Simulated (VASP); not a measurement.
# Fe (Im-3m) in VASP: single point with PBE

Aim: the single point of Fe with PBE.

Program: VASP 6.6.1. These are calculated values, not measurements. Logs are shortened: lines on timing, memory, paths and dates and some standing lists are left out, and cuts for length are marked.

## Step 1: The cell of the first run

It takes space group Im-3m (No. 229, cubic). The conventional cell has a = 2.887 Å, b = 2.887 Å, c = 2.887 Å, α = 90.00°, β = 90.00°, γ = 90.00°. Fe (site symmetry m-3m) has 14 Fe at 2.50 to 2.89 Å within 3.3 Å.

## Step 2: Single point, PBE

Input file INCAR:

```
SYSTEM = Fe
PREC     = Accurate       ! precision mode
ENCUT    = 600            ! plane-wave cutoff, eV
EDIFF    = 1E-6           ! SCF threshold, eV
ISMEAR   = -1             ! smearing method
SIGMA    = 0.06122561905347299 ! smearing width, eV
LREAL    = .FALSE.        ! projectors in reciprocal space
LASPH    = .TRUE.         ! aspherical terms in the spheres
NELM     = 120            ! most SCF steps
ALGO     = Normal         ! electronic algorithm
ISIF     = 2              ! what is computed and relaxed
LWAVE    = .FALSE.        ! write WAVECAR
LCHARG   = .FALSE.        ! write CHGCAR
GGA      = PE             ! functional
NBANDS   = 10             ! bands
GGA_COMPAT= .FALSE.
```

Input file KPOINTS:

```
regular mesh
0
G
  12 12 12
  0 0 0
```

Input file POSCAR:

```
Fe
1.0
   -1.4432614796      1.4432614796      1.4432614796
    1.4432614796     -1.4432614796      1.4432614796
    1.4432614796      1.4432614796     -1.4432614796
Fe
1
Direct
    0.0000000000      0.0000000000      0.0000000000
```

Potentials or basis: VASP PAW PBE potentials, release 64 (Fe).

Started as:

```sh
> cat potpaw_PBE.64/Fe/POTCAR > POTCAR
> mpirun -np 1 vasp_std > vasp.out
```

OUTCAR:

```text
SYSTEM = Fe
   PREC = Accurate
   ENCUT = 600
   EDIFF = 1E-6
   ISMEAR = -1
   LREAL = .FALSE.
   LASPH = .TRUE.
   NELM = 120
   ISIF = 2
   GGA = PE

 ion  position               nearest neighbor table
   1  0.000  0.000  0.000-

  LATTYP: Found a body centered cubic cell.
 ALAT       =     2.8865229592

  Lattice vectors:

 A1 = (  -1.4432614796,   1.4432614796,   1.4432614796)
 A2 = (   1.4432614796,  -1.4432614796,   1.4432614796)
 A3 = (   1.4432614796,   1.4432614796,  -1.4432614796)

Analysis of symmetry for initial positions (statically):
=====================================================================
 Subroutine PRICEL returns:
 Original cell was already a primitive cell.

 Routine SETGRP: Setting up the symmetry group for a
 body centered cubic supercell.

 Subroutine GETGRP returns: Found 48 space group operations
 (whereof 48 operations were pure point group operations)
 out of a pool of 48 trial point group operations.

The static configuration has the point symmetry O_h .

Analysis of symmetry for dynamics (positions and initial velocities):
=====================================================================
 Subroutine PRICEL returns:
 Original cell was already a primitive cell.

 Routine SETGRP: Setting up the symmetry group for a
 body centered cubic supercell.

 Subroutine GETGRP returns: Found 48 space group operations
 (whereof 48 operations were pure point group operations)
 out of a pool of 48 trial point group operations.

The dynamic configuration has the point symmetry O_h .

 Subroutine INISYM returns: Found 48 space group operations
 (whereof 48 operations are pure point group operations),
 and found     1 'primitive' translations

----------------------------------------------------------------------------------------

                                     Primitive cell

  volume of cell :      12.0253

  direct lattice vectors                    reciprocal lattice vectors
    -1.443261480  1.443261480  1.443261480     0.000000000  0.346437570  0.346437570
     1.443261480 -1.443261480  1.443261480     0.346437570  0.000000000  0.346437570
     1.443261480  1.443261480 -1.443261480     0.346437570  0.346437570  0.000000000

  length of vectors
     2.499802211  2.499802211  2.499802211     0.489936710  0.489936710  0.489936710

  position of ions in fractional coordinates (direct lattice)
     0.000000000  0.000000000  0.000000000

  ion indices of the primitive-cell ions
   primitive index   ion index
                 1           1

----------------------------------------------------------------------------------------

 KPOINTS: regular mesh

Automatic generation of k-mesh.
 Grid dimensions read from file:
 generate k-points for:   12   12   12

 Generating k-lattice:

  Cartesian coordinates                     Fractional coordinates (reciprocal lattice)
     0.000000000  0.028869798  0.028869798     0.083333333  0.000000000  0.000000000
     0.028869798  0.000000000  0.028869798     0.000000000  0.083333333  0.000000000
     0.028869798  0.028869798  0.000000000     0.000000000  0.000000000  0.083333333

  Length of vectors
     0.040828059  0.040828059  0.040828059

  Shift w.r.t. Gamma in fractional coordinates (k-lattice)
     0.000000000  0.000000000  0.000000000

 Subroutine IBZKPT returns following result:
 ===========================================

 Found     72 irreducible k-points:

 Following reciprocal coordinates:
            Coordinates               Weight
  0.000000  0.000000  0.000000      1.000000
  0.083333  0.000000  0.000000     12.000000
  0.166667  0.000000  0.000000     12.000000
  0.250000  0.000000  0.000000     12.000000
  0.333333  0.000000  0.000000     12.000000
  0.416667  0.000000  0.000000     12.000000
[... 16 lines left out ...]
  0.333333  0.083333  0.083333     24.000000
  0.416667  0.083333  0.083333     12.000000
 [... further k-points ...]
   k-points           NKPTS =     72   k-points in BZ     NKDIM =     72   number of bands    NBANDS=     10
   number of dos      NEDOS =    301   number of ions     NIONS =      1
   total plane-waves  NPLWV =   8000
   dimension x,y,z NGX =    20 NGY =   20 NGZ =   20
   dimension x,y,z NGXF=    40 NGYF=   40 NGZF=   40
   ions per type =               1
   NGX,Y,Z   is equivalent  to a cutoff of  13.30, 13.30, 13.30 a.u.
   NGXF,Y,Z  is equivalent  to a cutoff of  26.60, 26.60, 26.60 a.u.
 SYSTEM =  Fe
   PREC   = accura    normal or accurate (medium, high low for compatibility)
   ISTART =      0    job   : 0-new  1-cont  2-samecut
   ICHARG =      2    charge: 1-file 2-atom 10-const
   ISPIN  =      1    spin polarized calculation?
   LNONCOLLINEAR =      F non collinear calculations
   LSORBIT =      F    spin-orbit coupling
   LASPH  =      T    aspherical Exc in radial PAW
   ENCUT  =  600.0 eV  44.10 Ry    6.64 a.u.   4.99  4.99  4.99*2*pi/ulx,y,z
   NELM   =    120;   NELMIN=  2; NELMDL= -5     # of ELM steps
   EDIFF  = 0.1E-05   stopping-criterion for ELM
   LREAL  =      F    real-space projection
   EDIFFG = 0.1E-04   stopping-criterion for IOM
   NSW    =      0    number of steps for IOM
   IBRION =     -1    ionic relax: 0-MD 1-quasi-New 2-CG
   NFREE  =      0    steps in history (QN), initial steepest desc. (CG)
   ISIF   =      2    stress and relaxation
   ISYM   =      2    0-nonsym 1-usesym 2-fastsym
   POTIM  = 0.5000    time-step for ionic-motion
   TEBEG  =    0.0;   TEEND  =   0.0 temperature during run
   PSTRESS=    0.0 pullay stress
   NELECT =       8.0000    total number of electrons
   NUPDOWN=      -1.0000    fix difference up-down
   EMIN   =  10.00;   EMAX   =-10.00  energy-range for DOS
   EFERMI =   0.00;   METHOD = LEGACY
   ISMEAR =    -1;   SIGMA  =   0.06  broadening in eV -4-tet -1-fermi 0-gaus
   EFERMI_NEDOS =   21; number of points for ismear=-14 and -15
   IALGO  =     38    algorithm
   IMIX   =      4    mixing-type and parameters
     AMIX     =   0.40;   BMIX     =  1.00
     AMIX_MAG =   1.60;   BMIX_MAG =  1.00
  volume/ion in A,a.u.               =      12.03        81.15
  Fermi-wavevector in a.u.,A,eV,Ry     =   1.429135  2.700673 27.788890  2.042426
  Thomas-Fermi vector in A             =   2.549121
   LORBIT       =      0    0 simple, 1 ext, 2 COOP (PROOUT), +10 PAW based schemes
   GGA     = PE    functional components
   LHFCALC =     F    Hartree Fock is set to
   AEXX    =    0.0000 exact exchange contribution
   IVDW    =     0    specifies the selected vdW correction
   LEPSILON=     F    determine dielectric tensor
   LRPA    =     F    only Hartree local field effects (RPA)
 non-spin polarized calculation
  energy-cutoff  :      600.00
  volume of cell :       12.03
 maximum number of plane-waves:       420
   NGX =  9   NGY =  9   NGZ =  9

 number of electron       7.9999995 magnetization

 Free energy of the ion-electron system (eV)
  ---------------------------------------------------
  ext. energy  EPLUGINS =         0.00000000
  ---------------------------------------------------
  free energy    TOTEN  =        -7.63827482 eV

  energy without entropy =       -7.58764172  energy(sigma->0) =       -7.61295827

 E-fermi :   5.3020     XC(G=0): -12.8445

 val. band max:        5.3016741494   @ k =   0.4167   0.0833   0.0833
 cond. band min:       5.3044395091   @ k =   0.5000   0.5000   0.3333
 fundamental gap:      0.0027653597
 Fermi energy:         5.3020176472

 k-point     1 :       0.0000    0.0000    0.0000
  band No.  band energies     occupation
      1      -2.7879      2.00000
      2       3.8300      2.00000
      3       3.8300      2.00000
      4       3.8300      2.00000
      5       5.2706      1.25088
      6       5.2706      1.25087
      7      29.5963      0.00000
      8      29.5963      0.00000
      9      29.5963      0.00000
     10      34.4797      0.00000

 k-point     2 :       0.0833    0.0000    0.0000
  band No.  band energies     occupation
      1      -2.5134      2.00000
      2       3.7539      2.00000
      3       3.8199      2.00000
      4       3.9762      2.00000
      5       5.1954      1.70185
      6       5.2769      1.20244
      7      27.8818      0.00000
      8      29.1574      0.00000
      9      29.3962      0.00000
     10      33.6290      0.00000

 k-point     3 :       0.1667    0.0000    0.0000
  band No.  band energies     occupation
      1      -1.7246      2.00000
      2       3.5500      2.00000
      3       3.7531      2.00000
      4       4.3906      2.00000
      5       5.0661      1.95843
      6       5.2986      1.02815
      7      24.4553      0.00000
      8      27.7053      0.00000
      9      28.9785      0.00000
     10      31.1169      0.00000

 k-point     4 :       0.2500    0.0000    0.0000
  band No.  band energies     occupation
      1      -0.5623      2.00000
      2       3.2805      2.00000
      3       3.6507      2.00000
      4       4.9972      1.98634
      5       5.0474      1.96922
      6       5.3393      0.70429
      7      20.6666      0.00000
      8      25.9300      0.00000
      9      28.5800      0.00000
     10      28.6583      0.00000
[... 222 lines left out ...]
 k-point    22 :       0.2500    0.0833    0.0833
  band No.  band energies     occupation
      1       1.0175      2.00000
      2       2.9313      2.00000
      3       3.3459      2.00000
      4       5.2001      1.68170
      5       5.3946      0.36147
      6       6.4540      0.00000
      7      17.3371      0.00000
      8      21.6748      0.00000
      9      23.2623      0.00000
     10      31.5302      0.00000

 k-point    23 :       0.3333    0.0833    0.0833
  band No.  band energies     occupation
      1       1.4860      2.00000
      2       2.7673      2.00000
      3       4.0132      2.00000
      4       5.2728      1.23389
      5       5.4514      0.16047
      6       7.5098      0.00000
      7      14.2352      0.00000
      8      20.9262      0.00000
      9      22.2345      0.00000
     10      31.2746      0.00000

 k-point    24 :       0.4167    0.0833    0.0833
  band No.  band energies     occupation
      1       1.5391      2.00000
      2       2.7101      2.00000
      3       4.4535      2.00000
      4       5.3017      1.00281
      5       5.4714      0.11823
      6       8.2636      0.00000
      7      12.6969      0.00000
      8      20.6669      0.00000
      9      21.8728      0.00000
     10      31.1727      0.00000

 [... further k-points ...]

------------------------ aborting loop because EDIFF is reached ----------------------------------------

  FORCE on cell =-STRESS in cart. coord.  units (eV):
  Direction    XX          YY          ZZ          XY          YZ          ZX
  --------------------------------------------------------------------------------------
  -------------------------------------------------------------------------------------
  Total       -1.9893758     -1.9893758     -1.9893758      0.0000000     -0.0000000     -0.0000000
  in kB     -265.0527812   -265.0527812   -265.0527812      0.0000000     -0.0000000     -0.0000000
  external PRESSURE =    -265.0527812 kB  Pullay stress =       0.0000000 kB

 VOLUME and BASIS-vectors are now :
 -----------------------------------------------------------------------------
  energy-cutoff  :      600.00
  volume of cell :       12.03
      direct lattice vectors                 reciprocal lattice vectors
    -1.443261480  1.443261480  1.443261480     0.000000000  0.346437570  0.346437570
     1.443261480 -1.443261480  1.443261480     0.346437570  0.000000000  0.346437570
     1.443261480  1.443261480 -1.443261480     0.346437570  0.346437570  0.000000000

 POSITION                                       TOTAL-FORCE (eV/Angst)
 -----------------------------------------------------------------------------------
      0.00000      0.00000      0.00000        -0.000000      0.000000      0.000000
 -----------------------------------------------------------------------------------
    total drift:                                0.000000     -0.000000      0.000000

  FREE ENERGIE OF THE ION-ELECTRON SYSTEM (eV)
  ---------------------------------------------------
  free  energy   TOTEN  =        -7.6382748165 eV

  energy  without entropy=       -7.5876417214  energy(sigma->0) =       -7.61295827
```

It took 8.1 s on 1 thread of Intel Xeon (Emerald Rapids), shared host; peak memory 0.13 GiB.

Results:

```
Free energy            : -7.6383 eV
Pressure               : -26.5 GPa
Band gap on the k mesh : zero (bands 4 and 5 overlap by 1.75 eV)
```

Caveat: the cell stands under tension; the run has no spin polarisation. Spin polarisation is off, so any magnetic state and its effect on volume and gap are missing.
